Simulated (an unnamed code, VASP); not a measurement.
C11O in VASP and in the unnamed code

The input INCAR:

```
SYSTEM = C11O
ALGO = Normal
DIPOL = 0.5 0.5 0.322
EDIFF = 1E-6
ENCUT = 520
GGA = PE
IDIPOL = 3
ISIF = 2
ISMEAR = 0
IVDW = 12
LASPH = .TRUE.
LCHARG = .FALSE.
LDIPOL = .TRUE.
LREAL = .FALSE.
LWAVE = .FALSE.
NBANDS = 37
NELM = 80
PREC = Accurate
SIGMA = 0.05
```

File KPOINTS:

```
k-points
0
G
  8 7 1
  0 0 0
```

The input POSCAR:

```
C11O
1.0
    3.6473242347      0.0000000000      0.0000000000
   -1.6658829406      3.9310150970      0.0000000000
    0.0000000000      0.0000000000     23.1809581692
C O
11 1
Direct
    0.5001799340      0.3333933113      0.1725554212
    0.4998200660      0.6666066887      0.1725554212
    0.5001799340      0.8333933113      0.2257231425
    0.4998200660      0.1666066887      0.2257231425
    0.5000212331      0.3353169669      0.2788716798
    0.4999787669      0.6646830331      0.2788716798
    0.5001286273      0.8366480408      0.3322552327
    0.4998713727      0.1633519592      0.3322552327
    0.4997623703      0.3544335274      0.3809574266
    0.5002376297      0.6455664726      0.3809574266
    0.9997623703      0.6044335274      0.5686114471
    0.9997623703      0.6044335274      0.5190017635
```

Input for the unnamed code:

```yaml
crystal:
  lattice:
    - [3.6473242347, 0.0, 0.0]
    - [-1.6658829406, 3.931015097, 0.0]
    - [0.0, 0.0, 23.1809581692]
  atoms:
    - { symbol: C, position: [0.500179934, 0.3333933113, 0.1725554212] }
    - { symbol: C, position: [0.499820066, 0.6666066887, 0.1725554212] }
    - { symbol: C, position: [0.500179934, 0.8333933113, 0.2257231425] }
    - { symbol: C, position: [0.499820066, 0.1666066887, 0.2257231425] }
    - { symbol: C, position: [0.5000212331, 0.3353169669, 0.2788716798] }
    - { symbol: C, position: [0.4999787669, 0.6646830331, 0.2788716798] }
    - { symbol: C, position: [0.5001286273, 0.8366480408, 0.3322552327] }
    - { symbol: C, position: [0.4998713727, 0.1633519592, 0.3322552327] }
    - { symbol: C, position: [0.4997623703, 0.3544335274, 0.3809574266] }
    - { symbol: C, position: [0.5002376297, 0.6455664726, 0.3809574266] }
    - { symbol: O, position: [0.9997623703, 0.6044335274, 0.5190017635] }
    - { symbol: C, position: [0.9997623703, 0.6044335274, 0.5686114471] }
basis:
  ecutwfc: 420
kpoints:
  mp_grid: { grid: [8, 7, 1] }
hamiltonian:
  xc: pbe
  pseudopotentials: { kind: paw, paw: { folder: soft_1 } }
  dispersion: d3bj
scf:
  occupations: { method: gaussian, width: 0.05 }
output:
  forces: true
  eigenvalues: true
efield:
  axis: 3
  dipole_correction: true
  ramp_width: 0.04
```

Alike in both runs: task single point; functional PBE; dispersion D3(BJ); k mesh 8 × 7 × 1; occupations gaussian, width 0.05 eV; no spin polarisation.

|  | VASP | unnamed code |
| --- | --- | --- |
| version | VASP 6.6.1 | unnamed code |
| potentials or method | VASP PAW PBE potentials, release 64 (C, O) | scalar-relativistic, plane waves, PAW |
| plane-wave cutoff (eV) | 520 | 420 |
| valence electrons in the cell | 50 | 50 |

```csv
,VASP,unnamed code,unnamed code less VASP
gap on the k mesh at the Fermi level (eV),none,none,-
rms of the force components (eV/Å),1.633,1.670,+0.0366
```

A gap of «none» marks a metal or a gap that the smearing closes.

Noted on VASP's run: the standard files for N, O and F lose accuracy on very short bonds.

How long it took:

|  | VASP | unnamed code |
| --- | --- | --- |
| wall time | not given | 36 s |
| run on | 1 core | 1 thread |
| processor | virtual AMD Turin | Arm Neoverse V2 |
| launch command | `mpirun -np 1 vasp_std > vasp.out` | `dft run input.yaml --threads 1 --pin off --max-ram 3072MiB --backend cpu --events-out ev --progress --plain --runs-dir out` |

Each time is that of a single run on a shared host, so it is rough. A run may also have computed things that aren't shown. The unnamed code was a development build. These times show the scale of the cost.
